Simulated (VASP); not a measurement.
# Be in VASP: further runs, part 2 of 2

VASP 6.6.1. Earlier steps stand in the parts before.

## 4. Single point, PBE

INCAR

```
PREC = Accurate
ENCUT = 520
EDIFF = 1E-7
ISMEAR = -1
SIGMA = 0.05
LREAL = False
LASPH = True
NELM = 80
ALGO = Normal
ISIF = 2
LWAVE = False
LCHARG = False
LDIPOL = True
IDIPOL = 3
DIPOL = 0.5 0.5 0.500
GGA = PE
NBANDS = 13
```

KPOINTS

```
Automatic mesh
0
Gamma
  21 21 1
```

POSCAR

```
Be
1.0
    2.2613065234      0.0000000000      0.0000000000
   -1.1306532617      1.9583488950      0.0000000000
    0.0000000000      0.0000000000     23.1380000000
Be
5
Direct
    0.0000000000      0.0000000000      0.3420461775
    0.3333333333      0.6666666667      0.4218759128
    0.0000000000      0.0000000000      0.5000000565
    0.3333333333      0.6666666667      0.5781239784
    0.0000000000      0.0000000000      0.6579538746
```

Potentials or basis: VASP PAW PBE potentials, release 64 (Be).

On the command line:

```bash
$ cat potpaw_PBE.64/Be/POTCAR > POTCAR
$ mpirun -np 1 vasp_std > vasp.out
```

OUTCAR:

```text
PREC = Accurate
   ENCUT = 520
   EDIFF = 1E-7
   ISMEAR = -1
   LREAL = False
   LASPH = True
   NELM = 80
   ISIF = 2
   GGA = PE

 ion  position               nearest neighbor table
   1  0.000  0.000  0.342-   2 2.26   2 2.26   2 2.26
   2  0.333  0.667  0.422-   3 2.23   3 2.23   3 2.23   1 2.26   1 2.26   1 2.26
   3  0.000  0.000  0.500-   4 2.23   4 2.23   4 2.23   2 2.23   2 2.23   2 2.23
   4  0.333  0.667  0.578-   3 2.23   3 2.23   3 2.23   5 2.26   5 2.26   5 2.26
   5  0.000  0.000  0.658-   4 2.26   4 2.26   4 2.26

  LATTYP: Found a hexagonal cell.
 ALAT       =     2.2613065234
 C/A-ratio  =    10.2321378197

  Lattice vectors:

 A1 = (   2.2613065234,   0.0000000000,   0.0000000000)
 A2 = (  -1.1306532617,   1.9583488950,   0.0000000000)
 A3 = (   0.0000000000,   0.0000000000,  23.1380000000)

Analysis of symmetry for initial positions (statically):
=====================================================================
 Subroutine PRICEL returns:
 Original cell was already a primitive cell.

 Routine SETGRP: Setting up the symmetry group for a
 hexagonal supercell.

 Subroutine GETGRP returns: Found 12 space group operations
 (whereof 12 operations were pure point group operations)
 out of a pool of 24 trial point group operations.

The static configuration has the point symmetry D_3h.

Analysis of symmetry for dynamics (positions and initial velocities):
=====================================================================
 Subroutine PRICEL returns:
 Original cell was already a primitive cell.

 Routine SETGRP: Setting up the symmetry group for a
 hexagonal supercell.

 Subroutine GETGRP returns: Found 12 space group operations
 (whereof 12 operations were pure point group operations)
 out of a pool of 24 trial point group operations.

The dynamic configuration has the point symmetry D_3h.

 Subroutine INISYM returns: Found 12 space group operations
 (whereof 12 operations are pure point group operations),
 and found     1 'primitive' translations

----------------------------------------------------------------------------------------

[... 144 lines left out ...]
  ext. energy  EPLUGINS =         0.00000000
  ---------------------------------------------------
  free energy    TOTEN  =       -17.85601391 eV

  energy without entropy =      -17.84252404  energy(sigma->0) =      -17.84926897

 E-fermi :  -0.7756     XC(G=0):  -4.9997

 val. band max:       -0.7997596086   @ k =   0.1905   0.0952   0.0000
 cond. band min:      -0.6670737205   @ k =   0.3333   0.2857   0.0000
 fundamental gap:      0.1326858881
 Fermi energy:        -0.7755568076

 k-point     1 :       0.0000    0.0000    0.0000
  band No.  band energies     occupation
      1     -11.0950      2.00000
      2     -10.0558      2.00000
      3      -8.6247      2.00000
      4      -6.7575      2.00000
      5      -3.7714      2.00000
      6      -3.0622      2.00000
      7       2.3077      0.00000
      8       3.8547      0.00000
      9       4.3574      0.00000
     10       5.4491      0.00000
     11       5.7190      0.00000
     12       7.6690      0.00000
     13       7.9419      0.00000
[... 354 lines left out ...]
  band No.  band energies     occupation
      1      -9.2515      2.00000
      2      -8.2015      2.00000
      3      -6.7540      2.00000
      4      -4.8384      2.00000
      5      -1.9605      2.00000
      6      -0.7998      1.23741
      7       3.3616      0.00000
      8       5.7217      0.00000
      9       6.6580      0.00000
     10       7.5476      0.00000
     11       7.7093      0.00000
     12       8.4806      0.00000
     13       9.0770      0.00000

 [... further k-points ...]

------------------------ aborting loop because EDIFF is reached ----------------------------------------

 vacuum level on the upper side and lower side of the slab       (xc-potential included)        -0.079        -0.079

  FORCE on cell =-STRESS in cart. coord.  units (eV):
  Direction    XX          YY          ZZ          XY          YZ          ZX
  --------------------------------------------------------------------------------------
  -------------------------------------------------------------------------------------
  Total       -1.7782964     -1.7782964      0.0357058      0.0000000     -0.0000000      0.0000000
  in kB      -27.8060577    -27.8060577      0.5583082      0.0000000     -0.0000000      0.0000000
  external PRESSURE =     -18.3512690 kB  Pullay stress =       0.0000000 kB

 VOLUME and BASIS-vectors are now :
 -----------------------------------------------------------------------------
  energy-cutoff  :      520.00
  volume of cell :      102.46
      direct lattice vectors                 reciprocal lattice vectors
     2.261306523  0.000000000  0.000000000     0.442222224  0.255317120  0.000000000
    -1.130653262  1.958348895  0.000000000     0.000000000  0.510634240  0.000000000
     0.000000000  0.000000000 23.138000000     0.000000000  0.000000000  0.043218947

 POSITION                                       TOTAL-FORCE (eV/Angst)
 -----------------------------------------------------------------------------------
      0.00000      0.00000      7.91426        -0.000000     -0.000000     -0.002528
     -0.00000      1.30557      9.76136         0.000000      0.000000     -0.005170
      0.00000      0.00000     11.56900         0.000000      0.000000      0.000000
     -0.00000      1.30557     13.37663         0.000000      0.000000      0.005170
      0.00000      0.00000     15.22374         0.000000     -0.000000      0.002528
 -----------------------------------------------------------------------------------
    total drift:                                0.000000     -0.000000      0.000001

  FREE ENERGIE OF THE ION-ELECTRON SYSTEM (eV)
  ---------------------------------------------------
  free  energy   TOTEN  =       -17.8560139089 eV

  energy  without entropy=      -17.8425240405  energy(sigma->0) =      -17.84926897

 vacuum level on the upper side and lower side of the slab         4.538         4.538
```

stdout:

```text
POSCAR found type information on POSCAR Be
 POSCAR found :  1 types and       5 ions
 scaLAPACK will be used
 LDA part: xc-table for (Slater+PW92), standard interpolation
 POSCAR, INCAR and KPOINTS ok, starting setup
 FFT: planning ... GRIDC
 FFT: planning ... GRID_SOFT
 FFT: planning ... GRID
 WAVECAR not read
 entering main loop
```

Wall time 2.8 min (1 thread of Intel Xeon 8259CL, shared host); peak memory 0.24 GiB.

What came out:

```
Free energy            : -17.8560 eV
Largest force          : 0.005 eV/Å
Band gap on the k mesh : zero (bands 5 and 6 overlap by 3.13 eV)
```

Forces in eV/Å, atoms in the order of the input:
```
Be   0.000  0.000 -0.003
Be   0.000  0.000 -0.005
Be   0.000  0.000  0.000
Be   0.000  0.000  0.005
Be   0.000  0.000  0.003
```

Levels at points of the mesh, in eV from the Fermi level:
| k point | band 1 | band 2 | band 3 | band 4 | band 5 | band 6 | band 7 | band 8 | band 9 | band 10 |
| --- | --- | --- | --- | --- | --- | --- | --- | --- | --- | --- |
| (0.00, 0.00, 0.00) | -10.32 | -9.28 | -7.85 | -5.98 | -3.00 | -2.29 | 3.08 | 4.63 | 5.13 | 6.22 |

The gap in the log of VASP goes by the Fermi energy; the results here count the filled bands.